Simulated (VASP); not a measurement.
# In3GaN4 (P6_3mc) in VASP: electric field gradients with r2SCAN

Aim: the electric field gradients of In3GaN4 with r2SCAN.

All numbers are computed with VASP 6.6.1; they aren't measurements. Logs are shortened: lines on timing, memory, paths and dates and some standing lists are left out, and cuts for length are marked.

## Step 1: The cell of the first run

It takes space group P6_3mc (No. 186, hexagonal). The conventional cell has a = 6.971 Å, b = 6.971 Å, c = 5.668 Å, α = 90.00°, β = 90.00°, γ = 120.00°. Within 2.9 Å of In (site symmetry m) lie 4 N at 2.16 to 2.19 Å. Ga (site symmetry 3m) has 4 N at 1.97 to 2.00 Å within 2.6 Å. Within 2.6 Å of N (site symmetry m) lie 1 Ga at 2.00 Å and 3 In at 2.19 Å. Within 2.6 Å of N (site symmetry 3m) lie 1 Ga at 1.97 Å and 3 In at 2.16 Å.

## Step 2: Electric field gradients, r2SCAN

POSCAR

```
In3GaN4
1.0
    6.9714699473      0.0000000000      0.0000000000
   -3.4857349736      6.0374700761      0.0000000000
    0.0000000000      0.0000000000      5.6681000000
In Ga N
6 2 8
Direct
    0.1696090000      0.8303910000      0.4990800000
    0.6607820000      0.8303910000      0.4990800000
    0.1696090000      0.3392180000      0.4990800000
    0.8303910000      0.6607820000      0.9990800000
    0.3392180000      0.1696090000      0.9990800000
    0.8303910000      0.1696090000      0.9990800000
    0.6666666667      0.3333333333      0.4993840000
    0.3333333333      0.6666666667      0.9993840000
    0.1769595000      0.8230405000      0.8857690000
    0.6460810000      0.8230405000      0.8857690000
    0.1769595000      0.3539190000      0.8857690000
    0.6666666667      0.3333333333      0.8460690000
    0.3333333333      0.6666666667      0.3460690000
    0.8230405000      0.6460810000      0.3857690000
    0.3539190000      0.1769595000      0.3857690000
    0.8230405000      0.1769595000      0.3857690000
```

INCAR.step1

```
SYSTEM = In3GaN4
PREC = Accurate
ENCUT = 520
ISMEAR = -1
SIGMA = 0.05
LREAL = Auto
LASPH = .True.
NELM = 100
NBANDS = 86
GGA = PE
ALGO = Normal
EDIFF = 1E-4
LWAVE = .True.
LCHARG = .False.
```

INCAR.step2

```
SYSTEM = In3GaN4
PREC = Accurate
ENCUT = 520
EDIFF = 1E-8
ISMEAR = -1
SIGMA = 0.05
LREAL = Auto
LASPH = .True.
NELM = 100
ALGO = Normal
ISIF = 2
LWAVE = .False.
LCHARG = .False.
METAGGA = R2SCAN
LMIXTAU = .True.
LEFG = .True.
NBANDS = 86
ISTART = 1
```

KPOINTS

```
regular mesh
0
Gamma
  6 6 6
  0 0 0
```

Potentials or basis: VASP PAW PBE potentials, release 64 (In_d, Ga_d, N).

Started as:

```
> cat potpaw_PBE.64/In_d/POTCAR potpaw_PBE.64/Ga_d/POTCAR potpaw_PBE.64/N/POTCAR > POTCAR
> cp INCAR.step1 INCAR
> mpirun -np 1 vasp_std > vasp.out
> cp INCAR.step2 INCAR
> mpirun -np 1 vasp_std > vasp.out
```

OUTCAR:

```text
SYSTEM = In3GaN4
   PREC = Accurate
   ENCUT = 520
   EDIFF = 1E-8
   ISMEAR = -1
   LREAL = Auto
   LASPH = .True.
   NELM = 100
   ISIF = 2
   METAGGA = R2SCAN
   ISTART = 1

 ion  position               nearest neighbor table
   1  0.170  0.830  0.499-  13 2.16  15 2.19  14 2.19   9 2.19   3 3.42   2 3.42   8 3.45   8 3.46
                             5 3.50   5 3.50   4 3.50   4 3.50   3 3.55   2 3.55
   2  0.661  0.830  0.499-  13 2.16  14 2.19  16 2.19  10 2.19   1 3.42   3 3.42   8 3.45   8 3.46
                             4 3.50   4 3.50   6 3.50   6 3.50   1 3.55   3 3.55
   3  0.170  0.339  0.499-  13 2.16  15 2.19  16 2.19  11 2.19   1 3.42   2 3.42   8 3.45   8 3.46
                             5 3.50   5 3.50   6 3.50   6 3.50   1 3.55   2 3.55
   4  0.830  0.661  0.999-  12 2.16  10 2.19   9 2.19  14 2.19   6 3.42   5 3.42   7 3.45   7 3.46
                             2 3.50   2 3.50   1 3.50   1 3.50   6 3.55   5 3.55
   5  0.339  0.170  0.999-  12 2.16  11 2.19   9 2.19  15 2.19   6 3.42   4 3.42   7 3.45   7 3.46
                             3 3.50   3 3.50   1 3.50   1 3.50   6 3.55   4 3.55
   6  0.830  0.170  0.999-  12 2.16  10 2.19  11 2.19  16 2.19   4 3.42   5 3.42   7 3.45   7 3.46
                             2 3.50   2 3.50   3 3.50   3 3.50   4 3.55   5 3.55
   7  0.667  0.333  0.499-  12 1.97  16 2.00  14 2.00  15 2.00   6 3.45   4 3.45   5 3.45   6 3.46
                             4 3.46   5 3.46
   8  0.333  0.667  0.999-  13 1.97   9 2.00  11 2.00  10 2.00   1 3.45   3 3.45   2 3.45   1 3.46
                             3 3.46   2 3.46
   9  0.177  0.823  0.886-   8 2.00   5 2.19   4 2.19   1 2.19
  10  0.646  0.823  0.886-   8 2.00   4 2.19   6 2.19   2 2.19
  11  0.177  0.354  0.886-   8 2.00   5 2.19   6 2.19   3 2.19
  12  0.667  0.333  0.846-   7 1.97   6 2.16   4 2.16   5 2.16
  13  0.333  0.667  0.346-   8 1.97   1 2.16   3 2.16   2 2.16
  14  0.823  0.646  0.386-   7 2.00   2 2.19   1 2.19   4 2.19
  15  0.354  0.177  0.386-   7 2.00   3 2.19   1 2.19   5 2.19
  16  0.823  0.177  0.386-   7 2.00   2 2.19   3 2.19   6 2.19

  LATTYP: Found a hexagonal cell.
 ALAT       =     6.9714699473
 C/A-ratio  =     0.8130423057

  Lattice vectors:

 A1 = (   6.9714699473,   0.0000000000,   0.0000000000)
 A2 = (  -3.4857349736,   6.0374700761,   0.0000000000)
 A3 = (   0.0000000000,   0.0000000000,   5.6681000000)

Analysis of symmetry for initial positions (statically):
=====================================================================
 Subroutine PRICEL returns:
 Original cell was already a primitive cell.

 Routine SETGRP: Setting up the symmetry group for a
 hexagonal supercell.

 Subroutine GETGRP returns: Found 12 space group operations
 (whereof  6 operations were pure point group operations)
 out of a pool of 24 trial point group operations.

The static configuration has the point symmetry C_3v.
 The point group associated with its full space group is C_6v.

Analysis of symmetry for dynamics (positions and initial velocities):
=====================================================================
 Subroutine PRICEL returns:
 Original cell was already a primitive cell.

 Routine SETGRP: Setting up the symmetry group for a
 hexagonal supercell.

 Subroutine GETGRP returns: Found 12 space group operations
 (whereof  6 operations were pure point group operations)
 out of a pool of 24 trial point group operations.

The dynamic configuration has the point symmetry C_3v.
 The point group associated with its full space group is C_6v.

 Subroutine INISYM returns: Found 12 space group operations
 (whereof  6 operations are pure point group operations),
 and found     1 'primitive' translations

----------------------------------------------------------------------------------------

                                     Primitive cell

  volume of cell :     238.5706

  direct lattice vectors                    reciprocal lattice vectors
     6.971469947  0.000000000  0.000000000     0.143441772  0.082816145  0.000000000
    -3.485734974  6.037470076  0.000000000     0.000000000  0.165632291  0.000000000
     0.000000000  0.000000000  5.668100000     0.000000000  0.000000000  0.176425963

  length of vectors
     6.971469947  6.971469947  5.668100000     0.165632291  0.165632291  0.176425963

  position of ions in fractional coordinates (direct lattice)
     0.169609000  0.830391000  0.499080000
     0.660782000  0.830391000  0.499080000
     0.169609000  0.339218000  0.499080000
     0.830391000  0.660782000  0.999080000
     0.339218000  0.169609000  0.999080000
     0.830391000  0.169609000  0.999080000
[... 8 lines left out ...]
     0.353919000  0.176959500  0.385769000
[... 82 lines left out ...]
 SYSTEM =  In3GaN4
   PREC   = accura    normal or accurate (medium, high low for compatibility)
   ISTART =      1    job   : 0-new  1-cont  2-samecut
   ICHARG =      0    charge: 1-file 2-atom 10-const
   ISPIN  =      1    spin polarized calculation?
   LNONCOLLINEAR =      F non collinear calculations
   LSORBIT =      F    spin-orbit coupling
   LASPH  =      T    aspherical Exc in radial PAW
   ENCUT  =  520.0 eV  38.22 Ry    6.18 a.u.  12.96 12.96 10.54*2*pi/ulx,y,z
   NELM   =    100;   NELMIN=  2; NELMDL=  0     # of ELM steps
   EDIFF  = 0.1E-07   stopping-criterion for ELM
   LREAL  =      T    real-space projection
   EDIFFG = 0.1E-06   stopping-criterion for IOM
   NSW    =      0    number of steps for IOM
   IBRION =     -1    ionic relax: 0-MD 1-quasi-New 2-CG
   NFREE  =      0    steps in history (QN), initial steepest desc. (CG)
   ISIF   =      2    stress and relaxation
   ISYM   =      2    0-nonsym 1-usesym 2-fastsym
   POTIM  = 0.5000    time-step for ionic-motion
   TEBEG  =    0.0;   TEEND  =   0.0 temperature during run
   PSTRESS=    0.0 pullay stress
   NELECT =     144.0000    total number of electrons
   NUPDOWN=      -1.0000    fix difference up-down
   EMIN   =  10.00;   EMAX   =-10.00  energy-range for DOS
   EFERMI =   0.00;   METHOD = LEGACY
   ISMEAR =    -1;   SIGMA  =   0.05  broadening in eV -4-tet -1-fermi 0-gaus
   EFERMI_NEDOS =   21; number of points for ismear=-14 and -15
   IALGO  =     38    algorithm
   IMIX   =      4    mixing-type and parameters
     AMIX     =   0.40;   BMIX     =  1.00
     AMIX_MAG =   1.60;   BMIX_MAG =  1.00
  volume/ion in A,a.u.               =      14.91       100.62
  Fermi-wavevector in a.u.,A,eV,Ry     =   1.383535  2.614501 26.043839  1.914168
  Thomas-Fermi vector in A             =   2.508123
   LORBIT       =      0    0 simple, 1 ext, 2 COOP (PROOUT), +10 PAW based schemes
   METAGGA = R2SCAN    functional components
   LHFCALC =     F    Hartree Fock is set to
   AEXX    =    0.0000 exact exchange contribution
   IVDW    =     0    specifies the selected vdW correction
   LEPSILON=     F    determine dielectric tensor
   LRPA    =     F    only Hartree local field effects (RPA)
 non-spin polarized calculation
  energy-cutoff  :      520.00
  volume of cell :      238.57
 maximum number of plane-waves:      6465
 NGX is ok and might be reduce to    54
   NGX = 25   NGY = 25   NGZ = 21

 number of electron     143.9999989 magnetization

 Free energy of the ion-electron system (eV)
  ---------------------------------------------------
  ext. energy  EPLUGINS =         0.00000000
  ---------------------------------------------------
  free energy    TOTEN  =      -235.05023316 eV

  energy without entropy =     -235.04962397  energy(sigma->0) =     -235.04992856

 E-fermi :   5.9270     XC(G=0): -11.5104

 val. band max:        5.7235835194   @ k =   0.0000   0.0000   0.0000
 cond. band min:       6.0173401847   @ k =   0.0000   0.0000   0.0000
 fundamental gap:      0.2937566654
 Fermi energy:         5.9270068707

 k-point     1 :       0.0000    0.0000    0.0000
  band No.  band energies     occupation
      1      -9.8680      2.00000
      2      -9.7876      2.00000
      3      -9.6915      2.00000
      4      -9.6722      2.00000
      5      -9.6252      2.00000
      6      -9.6252      2.00000
[... 2077 lines left out ...]
     83      12.7455      0.00000
     84      12.7455      0.00000

 [... further k-points ...]

 [bands above 84 left out]

------------------------ aborting loop because EDIFF is reached ----------------------------------------

  FORCE on cell =-STRESS in cart. coord.  units (eV):
  Direction    XX          YY          ZZ          XY          YZ          ZX
  --------------------------------------------------------------------------------------
  -------------------------------------------------------------------------------------
  Total       -6.0134388     -6.0134388     -6.4973725     -0.0000000     -0.0000000      0.0000000
  in kB      -40.3846782    -40.3846782    -43.6346497     -0.0000000     -0.0000000      0.0000000
  external PRESSURE =     -41.4680020 kB  Pullay stress =       0.0000000 kB

 VOLUME and BASIS-vectors are now :
 -----------------------------------------------------------------------------
  energy-cutoff  :      520.00
  volume of cell :      238.57
      direct lattice vectors                 reciprocal lattice vectors
     6.971469947  0.000000000  0.000000000     0.143441772  0.082816145  0.000000000
    -3.485734974  6.037470076  0.000000000     0.000000000  0.165632291  0.000000000
     0.000000000  0.000000000  5.668100000     0.000000000  0.000000000  0.176425963

 POSITION                                       TOTAL-FORCE (eV/Angst)
 -----------------------------------------------------------------------------------
     -1.71210      5.01346      2.82884         0.033690     -0.019451     -0.042855
      1.71210      5.01346      2.82884        -0.033690     -0.019451     -0.042855
      0.00000      2.04802      2.82884         0.000000      0.038902     -0.042855
      3.48573      3.98945      5.66289        -0.000000     -0.038902     -0.042855
      1.77364      1.02401      5.66289         0.033690      0.019451     -0.042855
      5.19783      1.02401      5.66289        -0.033690      0.019451     -0.042855
[... 8 lines left out ...]
      1.85050      1.06839      2.18658        -0.019830     -0.011449      0.015190
      5.12097      1.06839      2.18658         0.019830     -0.011449      0.015190
 -----------------------------------------------------------------------------------
    total drift:                                0.000000      0.000003      0.037585

  FREE ENERGIE OF THE ION-ELECTRON SYSTEM (eV)
  ---------------------------------------------------
  free  energy   TOTEN  =      -235.0502331563 eV

  energy  without entropy=     -235.0496239708  energy(sigma->0) =     -235.04992856

 Electric field gradients (V/A^2)
---------------------------------------------------------------------
 ion       V_xx      V_yy      V_zz      V_xy      V_xz      V_yz
---------------------------------------------------------------------
   1      -0.365    -8.397     8.761    -6.956    22.687   -13.098
   2      -0.364    -8.397     8.762     6.957   -22.687   -13.098
   3     -12.414     3.652     8.762     0.000     0.000    26.197
   4     -12.414     3.652     8.762     0.000    -0.000   -26.197
   5      -0.364    -8.397     8.762     6.957    22.687    13.098
   6      -0.365    -8.397     8.761    -6.956   -22.687    13.098
[... 8 lines left out ...]
  15       4.260    -2.580    -1.680     5.923    -1.895    -1.094
  16       4.260    -2.580    -1.680    -5.924     1.895    -1.094
---------------------------------------------------------------------

 Electric field gradients after diagonalization (V/A^2)
 (convention: |V_zz| > |V_xx| > |V_yy|)
----------------------------------------------------------------------
 ion       V_xx      V_yy      V_zz     asymmetry (V_yy - V_xx)/ V_zz
----------------------------------------------------------------------
   1     -20.115   -12.412    32.527       0.237
   2     -20.114   -12.414    32.528       0.237
   3     -20.114   -12.414    32.528       0.237
   4     -20.114   -12.414    32.528       0.237
   5     -20.114   -12.414    32.528       0.237
   6     -20.115   -12.412    32.527       0.237
[... 8 lines left out ...]
  15      -6.000    -2.167     8.166       0.469
  16      -6.001    -2.167     8.167       0.469
----------------------------------------------------------------------

           NMR quadrupolar parameters

 Cq : quadrupolar parameter    Cq=e*Q*V_zz/h
 eta: asymmetry parameters     (V_yy - V_xx)/ V_zz
 Q  : nuclear electric quadrupole moment in mb (millibarn)
----------------------------------------------------------------------
 ion       Cq(MHz)       eta       Q (mb)
----------------------------------------------------------------------
   1       0.079       0.237       1.000
   2       0.079       0.237       1.000
   3       0.079       0.237       1.000
   4       0.079       0.237       1.000
   5       0.079       0.237       1.000
   6       0.079       0.237       1.000
[... 8 lines left out ...]
  15       0.020       0.469       1.000
  16       0.020       0.469       1.000
----------------------------------------------------------------------
```

It took 2 h on 1 thread of AMD EPYC 7R43 (Zen 3), shared host; peak memory 0.57 GiB.

What came out:

- Free energy: -235.0502 eV
- Pressure: -4.1 GPa
- Largest force: 0.080 eV/Å
- Band gap on the k mesh: 0.29 eV
- Largest electric field gradient by atom: In +32.5; Ga -7.5; N +8.2, +9.0 (each value once) V/Å²

Forces in eV/Å, atoms in the order of the input:
```
In   0.034 -0.019 -0.043
In  -0.034 -0.019 -0.043
In   0.000  0.039 -0.043
In   0.000 -0.039 -0.043
In   0.034  0.019 -0.043
In  -0.034  0.019 -0.043
Ga   0.000  0.000  0.003
Ga   0.000  0.000  0.003
N   -0.020  0.011  0.015
N    0.020  0.011  0.015
N    0.000 -0.023  0.015
N    0.000  0.000  0.080
N    0.000  0.000  0.080
N    0.000  0.023  0.015
N   -0.020 -0.011  0.015
N    0.020 -0.011  0.015
```

Stress tensor (GPa, compression positive):
```
-4.04  0.00  0.00
 0.00 -4.04  0.00
 0.00  0.00 -4.36
```

Levels at points of the mesh, in eV from the valence-band top:
```
           k point  band 69  band 70  band 71  band 72  band 73  band 74  band 75  band 76
(0.00, 0.00, 0.00)    -0.65    -0.08     0.00     0.00     0.29     3.34     4.24     4.24
(0.50, 0.00, 0.00)    -0.62    -0.62    -0.40    -0.38     2.77     2.96     4.88     4.96
(0.00, 0.00, 0.50)    -0.43    -0.43    -0.43    -0.43     2.68     2.68     3.98     3.98
(0.50, 0.00, 0.50)    -1.14    -1.14    -0.89    -0.89     3.68     3.68     4.30     4.30
```

Electric field gradients, principal values (V/Å²):
```tsv
atom	least	middle	greatest (by size)
1 In	-12.412	-20.115	32.527
2 In	-12.414	-20.114	32.528
3 In	-12.414	-20.114	32.528
4 In	-12.414	-20.114	32.528
5 In	-12.414	-20.114	32.528
6 In	-12.412	-20.115	32.527
7 Ga	3.752	3.757	-7.510
8 Ga	3.752	3.757	-7.510
9 N	-2.167	-6.001	8.167
10 N	-2.167	-6.000	8.166
11 N	-2.167	-6.000	8.166
12 N	-4.520	-4.520	9.040
13 N	-4.520	-4.520	9.040
14 N	-2.167	-6.000	8.166
15 N	-2.167	-6.000	8.166
16 N	-2.167	-6.001	8.167
```

Caveat: the cell stands under tension; semilocal functionals underestimate gaps, and a narrow one can read as zero; without QUAD_EFG the Cq values of the log hold for a quadrupole moment of 1 mb, not for the nuclei; the PAW data sets were made with another functional, which shifts forces and pressure a little; spin-orbit coupling is left out, which moves the levels of the heavy elements.
